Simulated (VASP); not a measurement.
# CdTe (F-43m) in VASP: a series of runs, part 2 of 2

VASP 6.6.1. The steps go on from the part before.

### Step 3. Relaxation of cell and atoms, LDA, target pressure -3 GPa, at which the enthalpy is minimised

This run uses another cell than the first one, of 32.90 Å³/atom.

Contents of INCAR:

```
PREC     = Accurate       # precision mode
ENCUT    = 500            # plane-wave cutoff, eV
EDIFF    = 1E-7           # SCF threshold, eV
ISMEAR   = 0              # smearing method
SIGMA    = 0.01           # smearing width, eV
LREAL    = False          # projectors in reciprocal space
LASPH    = True           # aspherical terms in the spheres
NELM     = 120            # most SCF steps
ALGO     = Normal         # electronic algorithm
ISIF     = 3              # what is computed and relaxed
LWAVE    = False          # write WAVECAR
LCHARG   = False          # write CHGCAR
IBRION   = 2              # ionic algorithm
NSW      = 80             # ionic steps
EDIFFG   = -0.001         # ionic threshold
PSTRESS  = -30.0        
GGA_COMPAT= False        
NELMIN   = 4
```

Contents of KPOINTS:

```
Automatic mesh
0
Gamma
  8 8 8
```

Contents of POSCAR:

```
CdTe
1.0
    0.0000000000      3.2043397041      3.2043397041
    3.2043397041      0.0000000000      3.2043397041
    3.2043397041      3.2043397041      0.0000000000
Cd Te
1 1
Direct
    0.0000000000      0.0000000000      0.0000000000
    0.7500000000      0.7500000000      0.7500000000
```

Potentials or basis: VASP PAW LDA potentials, release 64 (Cd, Te).

Started as:

```console
$ cat potpaw_LDA.64/Cd/POTCAR potpaw_LDA.64/Te/POTCAR > POTCAR
$ mpirun -np 1 vasp_std > vasp.out
```

OUTCAR:

```text
PREC = Accurate
   ENCUT = 500
   EDIFF = 1E-7
   ISMEAR = 0
   LREAL = False
   LASPH = True
   NELM = 120
   ISIF = 3
   IBRION = 2
   NSW = 80
   EDIFFG = -0.001
   PSTRESS = -30.0
   NELMIN = 4

 ion  position               nearest neighbor table
   1  0.000  0.000  0.000-   2 2.78   2 2.78   2 2.78   2 2.78
   2  0.750  0.750  0.750-   1 2.78   1 2.78   1 2.78   1 2.78

  LATTYP: Found a face centered cubic cell.
 ALAT       =     6.4086794082

  Lattice vectors:

 A1 = (   0.0000000000,   3.2043397041,   3.2043397041)
 A2 = (   3.2043397041,   0.0000000000,   3.2043397041)
 A3 = (   3.2043397041,   3.2043397041,   0.0000000000)

Analysis of symmetry for initial positions (statically):
=====================================================================
 Subroutine PRICEL returns:
 Original cell was already a primitive cell.

 Routine SETGRP: Setting up the symmetry group for a
 face centered cubic supercell.

 Subroutine GETGRP returns: Found 24 space group operations
 (whereof 24 operations were pure point group operations)
 out of a pool of 48 trial point group operations.

The static configuration has the point symmetry T_d .

Analysis of symmetry for dynamics (positions and initial velocities):
=====================================================================
 Subroutine PRICEL returns:
[... 386 lines left out ...]

 number of electron      18.0000007 magnetization

 Free energy of the ion-electron system (eV)
  ---------------------------------------------------
  ext. energy  EPLUGINS =         0.00000000
  ---------------------------------------------------
  free energy    TOTEN  =        -5.99747467 eV

  energy without entropy =       -5.99747467  energy(sigma->0) =       -5.99747467

 E-fermi :   1.7637     XC(G=0):  -8.7363

 val. band max:        1.7102258019   @ k =   0.0000   0.0000   0.0000
 cond. band min:       2.1138512156   @ k =   0.0000   0.0000   0.0000
 fundamental gap:      0.4036254136
 Fermi energy:         1.7636511053

 k-point     1 :       0.0000    0.0000    0.0000
  band No.  band energies     occupation
      1      -9.2594      2.00000
      2      -6.4170      2.00000
      3      -6.4170      2.00000
      4      -6.4170      2.00000
      5      -6.1881      2.00000
      6      -6.1881      2.00000
      7       1.7102      2.00000
      8       1.7102      2.00000
      9       1.7102      2.00000
     10       2.1139      0.00000
     11       6.2402      0.00000
     12       6.2402      0.00000
     13       6.2402      0.00000
[... 354 lines left out ...]
  band No.  band energies     occupation
      1      -8.8455      2.00000
      2      -6.3398      2.00000
      3      -6.3288      2.00000
      4      -6.2017      2.00000
      5      -6.1833      2.00000
      6      -5.7993      2.00000
      7      -2.3503      2.00000
      8      -0.2323      2.00000
      9       0.5393      2.00000
     10       4.7117      0.00000
     11       6.2188      0.00000
     12       7.4962      0.00000
     13       8.6190      0.00000

 [... further k-points ...]

------------------------ aborting loop because EDIFF is reached ----------------------------------------

  FORCE on cell =-STRESS in cart. coord.  units (eV):
  Direction    XX          YY          ZZ          XY          YZ          ZX
  --------------------------------------------------------------------------------------
  -------------------------------------------------------------------------------------
  Total       -1.3380706     -1.3380706     -1.3380706      0.0000000     -0.0000000      0.0000000
  in kB      -29.9737786    -29.9737786    -29.9737786      0.0000000     -0.0000000      0.0000000
  external PRESSURE =       0.0262214 kB  Pullay stress =     -30.0000000 kB
[... 21 lines left out ...]
  energy  without entropy=       -5.9974746674  energy(sigma->0) =       -5.99747467

  enthalpy is  TOTEN    =        -7.3367158400 eV   P V=       -1.3392411726

 reached required accuracy - stopping structural energy minimisation
```

OSZICAR:

```text
N       E                     dE             d eps       ncg     rms          rms(c)
DAV:   1     0.101207913281E+03    0.10121E+03   -0.82244E+03   754   0.116E+03
DAV:   2    -0.233099119497E+01   -0.10354E+03   -0.99984E+02   829   0.281E+02
DAV:   3    -0.625378480656E+01   -0.39228E+01   -0.39124E+01   909   0.573E+01
[... 57 lines left out ...]
DAV:   1    -0.599748817295E+01    0.36180E-03   -0.28209E-04   844   0.221E-01    0.274E-02
DAV:   2    -0.599747604977E+01    0.12123E-04   -0.34484E-05   819   0.916E-02    0.897E-03
DAV:   3    -0.599747487118E+01    0.11786E-05   -0.30076E-06   804   0.183E-02    0.754E-03
DAV:   4    -0.599747468038E+01    0.19080E-06   -0.27867E-07   779   0.419E-03    0.151E-03
DAV:   5    -0.599747466740E+01    0.12978E-07   -0.29189E-08   382   0.238E-03
   7 F= -.73367158E+01 E0= -.73367158E+01  d E =-.148753E-04
```

CONTCAR:

```text
CdTe
   1.00000000000000
     0.0000000000000000    3.2946253937962666    3.2946253937962666
     3.2946253937962666   -0.0000000000000000    3.2946253937962666
     3.2946253937962666    3.2946253937962666    0.0000000000000000
  Cd              Te
     1     1
Direct
     0.0000000000000000    0.0000000000000000    0.0000000000000000
     0.7500000000000000    0.7500000000000000    0.7500000000000000

  0.00000000E+00  0.00000000E+00  0.00000000E+00
  0.00000000E+00  0.00000000E+00  0.00000000E+00
```

It took 83 s on 1 thread of Intel Xeon 8481C, shared host; peak memory 0.2 GiB.

Results:

```
Free energy                                                : -5.9975 eV
Relaxed volume                                             : 35.76 Å³/atom
Relaxed cell                                               : a = 4.659 Å, b = 4.659 Å, c = 4.659 Å, α = 60.00°, β = 60.00°, γ = 60.00°
Space group after relaxing (to 0.1 Å)                      : F-43m (No. 216)
Energy change on relaxing (the run minimises the enthalpy) : +26.7 meV/atom
Ionic steps                                                : 7
Pressure after relaxing                                    : -3.0 GPa
Band gap on the k mesh                                     : 0.40 eV
```

The path:
| step | energy change (eV) | largest force (eV/Å) | pressure (GPa) | volume (Å³) |
| --- | --- | --- | --- | --- |
| 1 | 0.0000 | 0.0000 | 0.26 | 65.80 |
| 2 | 0.0706 | 0.0000 | -3.37 | 72.39 |
| 3 | 0.0532 | 0.0000 | -2.99 | 71.52 |
| 4 | 0.0554 | 0.0000 | -3.04 | 71.63 |
| 5 | 0.0538 | 0.0000 | -3.01 | 71.55 |
| 6 | 0.0530 | 0.0000 | -2.99 | 71.50 |
| 7 | 0.0534 | 0.0000 | -3.00 | 71.52 |

Final structure:
```cif
data_structure
_symmetry_space_group_name_H-M 'P 1'
_symmetry_Int_Tables_number 1
_cell_length_a 4.6593
_cell_length_b 4.6593
_cell_length_c 4.6593
_cell_angle_alpha 60.000
_cell_angle_beta 60.000
_cell_angle_gamma 60.000
_cell_volume 71.52
loop_
_atom_site_label
_atom_site_type_symbol
_atom_site_fract_x
_atom_site_fract_y
_atom_site_fract_z
_atom_site_occupancy
Cd1 Cd 0.00000 0.00000 0.00000 1
Te1 Te 0.75000 0.75000 0.75000 1
```

Caveat: the cell is relaxed towards a set pressure, so the run minimises the enthalpy, not the energy; semilocal functionals underestimate gaps, and a narrow one can read as zero; spin-orbit coupling is left out, which moves the levels of the heavy elements.

### Step 4. Single point, LDA

This run uses another cell than the first one, of 32.24 Å³/atom.

Contents of INCAR:

```
SYSTEM = CdTe
PREC     = Accurate       ! precision mode
ENCUT    = 500            ! plane-wave cutoff, eV
EDIFF    = 1E-6           ! SCF threshold, eV
ISMEAR   = 0              ! smearing method
SIGMA    = 0.01           ! smearing width, eV
LREAL    = .FALSE.        ! projectors in reciprocal space
LASPH    = .TRUE.         ! aspherical terms in the spheres
NELM     = 120            ! most SCF steps
ALGO     = Normal         ! electronic algorithm
ISIF     = 2              ! what is computed and relaxed
LWAVE    = .FALSE.        ! write WAVECAR
LCHARG   = .FALSE.        ! write CHGCAR
NBANDS   = 16             ! bands
GGA_COMPAT= .FALSE.
```

Contents of KPOINTS:

```
Automatic mesh
0
G
  8 8 8
  0 0 0
```

Contents of POSCAR:

```
CdTe
1.0
    0.0000000000      3.1828334181      3.1828334181
    3.1828334181      0.0000000000      3.1828334181
    3.1828334181      3.1828334181      0.0000000000
Cd Te
1 1
Direct
    0.0000000000      0.0000000000      0.0000000000
    0.7500000000      0.7500000000      0.7500000000
```

Started as:

```console
$ cat potpaw_LDA.64/Cd/POTCAR potpaw_LDA.64/Te/POTCAR > POTCAR
$ mpirun -np 1 vasp_std > vasp.out
```

Run time: 15 s. Hardware: 1 thread of Intel Xeon 8481C, shared host; peak memory 0.18 GiB.

Results (log left out):

* Free energy: -6.0445 eV
* Pressure: 1.3 GPa
* Band gap on the k mesh: 0.72 eV

Levels at points of the mesh, in eV from the valence-band top:
```csv
k point,band 6,band 7,band 8,band 9,band 10,band 11,band 12,band 13
"(0.00, 0.00, 0.00)",-8.19,0.00,0.00,0.00,0.72,4.46,4.46,4.46
"(0.50, 0.00, 0.00)",-7.80,-4.82,-0.87,-0.87,1.71,5.07,5.07,6.89
"(0.50, 0.50, 0.00)",-7.64,-4.65,-2.08,-2.08,2.32,2.53,8.94,9.26
```

Caveat: semilocal functionals underestimate gaps, and a narrow one can read as zero; spin-orbit coupling is left out, which moves the levels of the heavy elements.

### Step 5. Relaxation of cell and atoms, LDA, target pressure 4 GPa, at which the enthalpy is minimised

This run uses another cell than the first one, of 32.90 Å³/atom.

Contents of INCAR:

```
SYSTEM = CdTe
PREC = Accurate ; ENCUT = 500
EDIFF = 1E-7 ; ISMEAR = 0
SIGMA = 0.01 ; LREAL = .FALSE.
LASPH = .TRUE. ; NELM = 120
ALGO = Normal ; ISIF = 3
LWAVE = .FALSE. ; LCHARG = .FALSE.
GGA = CA ; IBRION = 2
NSW = 80 ; EDIFFG = -0.001
PSTRESS = 40.0 ; GGA_COMPAT = .FALSE.
NELMIN = 4
```

Contents of KPOINTS:

```
regular mesh
0
G
  8 8 8
  0 0 0
```

Contents of POSCAR:

```
CdTe
1.0
    0.0000000000      3.2043397008      3.2043397008
    3.2043397008      0.0000000000      3.2043397008
    3.2043397008      3.2043397008      0.0000000000
Cd Te
1 1
Direct
    0.0000000000      0.0000000000      0.0000000000
    0.7500000000      0.7500000000      0.7500000000
```

Started as:

```console
$ cat potpaw_LDA.64/Cd/POTCAR potpaw_LDA.64/Te/POTCAR > POTCAR
$ mpirun -np 1 vasp_std > vasp.out
```

Run time: 52 s. Hardware: 1 thread of Intel Xeon 8481C, shared host; peak memory 0.19 GiB.

It converged, with:

```
Free energy                                                : -5.9971 eV
Relaxed volume                                             : 30.77 Å³/atom
Relaxed cell                                               : a = 4.432 Å, b = 4.432 Å, c = 4.432 Å, α = 60.00°, β = 60.00°, γ = 60.00°
Space group after relaxing (to 0.1 Å)                      : F-43m (No. 216)
Energy change on relaxing (the run minimises the enthalpy) : +26.9 meV/atom
Ionic steps                                                : 6
Pressure after relaxing                                    : 4.0 GPa
Band gap on the k mesh                                     : 0.87 eV
```

The path:
| step | energy change (eV) | largest force (eV/Å) | pressure (GPa) | volume (Å³) |
| --- | --- | --- | --- | --- |
| 1 | 0.0000 | 0.0000 | 0.26 | 65.80 |
| 2 | 0.1503 | 0.0000 | 7.28 | 58.76 |
| 3 | 0.0533 | 0.0000 | 3.98 | 61.56 |
| 4 | 0.0554 | 0.0000 | 4.06 | 61.47 |
| 5 | 0.0531 | 0.0000 | 3.98 | 61.56 |
| 6 | 0.0537 | 0.0000 | 4.00 | 61.54 |

Final structure:
```
Cd Te
1.0
     0.00000    3.13359    3.13359
     3.13359    0.00000    3.13359
     3.13359    3.13359    0.00000
Cd Te
1 1
Direct
  0.00000 0.00000 0.00000
  0.75000 0.75000 0.75000
```

Levels at points of the mesh, in eV from the valence-band top:
```tsv
k point	band 7	band 8	band 9	band 10	band 11	band 12
(0.00, 0.00, 0.00)	0.00	0.00	0.00	0.87	4.42	4.42
(0.50, 0.00, 0.00)	-5.12	-0.95	-0.95	1.75	5.04	5.04
(0.50, 0.50, 0.00)	-4.90	-2.26	-2.26	2.21	2.50	9.22
```

Caveat: the cell is relaxed towards a set pressure, so the run minimises the enthalpy, not the energy; spin-orbit coupling is left out, which moves the levels of the heavy elements.

### Step 6. Overview

| task | cell | gap on the mesh (eV) | pressure (GPa) |
| --- | --- | --- | --- |
| single point | a = 4.049 Å, angles 60.0°, 2 atoms | 1.39 | 36.0 |
| relaxation of cell and atoms | relaxed to -3 GPa from a = 4.532 Å, angles 60.0°, 2 atoms | 0.40 | -3.0 |
| single point | a = 4.501 Å, angles 60.0°, 2 atoms | 0.72 | 1.3 |
| relaxation of cell and atoms | relaxed to 4 GPa from a = 4.532 Å, angles 60.0°, 2 atoms | 0.87 | 4.0 |

Alike in all rows: level LDA; potentials or basis VASP PAW LDA potentials, release 64 (Cd, Te); no spin polarisation; k mesh 8 × 8 × 8; cutoff (eV) 500; smearing gaussian 0.01 eV.

Caveats: spin-orbit coupling is left out, which moves the levels of the heavy elements; the cell is relaxed towards a set pressure, so the run minimises the enthalpy, not the energy (at least some runs); semilocal functionals underestimate gaps, and a narrow one can read as zero (at least some runs); the cell stands under pressure (at least some runs).

Absolute energies hang on the potentials; compare differences alone.
